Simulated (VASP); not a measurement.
Wanted: the native input for a VASP 6.6.1 run.

- Task: single point
- Functional: PBEsol
- Potentials or basis: VASP PAW PBE potentials, release 64 (C)
- Cutoff: 520 eV
- k mesh: 9 × 9 × 1
- Occupations: gaussian, width 0.04 eV
- Spin: no spin polarisation
- Dipole correction: yes
- Further INCAR settings: ALGO = Normal; EDIFF = 1e-06; NBANDS = 26; NELMDL = -8

The structure of C lies in POSCAR:

```
C
1.0
    4.9173767365      0.0000000000      0.0000000000
   -2.4586883682      4.2585731738      0.0000000000
    0.0000000000      0.0000000000     21.7969417818
C
8
Direct
    0.8341190012      0.3348159066      0.6240137739
    0.8340302387      0.8325476655      0.6240137739
    0.3333333333      0.3333333333      0.6289679992
    0.3318507601      0.8326364279      0.6240137739
    0.0014825732      0.1674523345      0.6240137739
    0.0000000000      0.6666666667      0.6289679992
    0.4992143321      0.1673635721      0.6240137739
    0.4993030946      0.6651840934      0.6240137739
```

The input as run:

INCAR

```
SYSTEM = C
ALGO = Normal
DIPOL = 0.5 0.5 0.625
EDIFF = 1E-6
ENCUT = 520
GGA = PS
GGA_COMPAT = .False.
IDIPOL = 3
ISIF = 2
ISMEAR = 0
LASPH = .True.
LCHARG = .False.
LDIPOL = .True.
LREAL = .False.
LWAVE = .False.
NBANDS = 26
NELM = 120
NELMDL = -8
PREC = Accurate
SIGMA = 0.04
```

KPOINTS

```
k-points
0
Gamma
  9 9 1
  0 0 0
```

Potentials or basis: VASP PAW PBE potentials, release 64 (C).

Run with:

```sh
$ cat potpaw_PBE.64/C/POTCAR > POTCAR
$ mpirun -np 1 vasp_std > vasp.out
```

Results of the run:

* Largest force: 1.394 eV/Å
* Band gap on the k mesh: zero (filled and empty bands touch)

Caveat: the PAW data sets were made with another functional, which shifts forces and pressure a little.

It took 4.3 min on 1 thread of Intel Xeon 8481C, with other jobs on the host, peak memory 0.59 GiB.
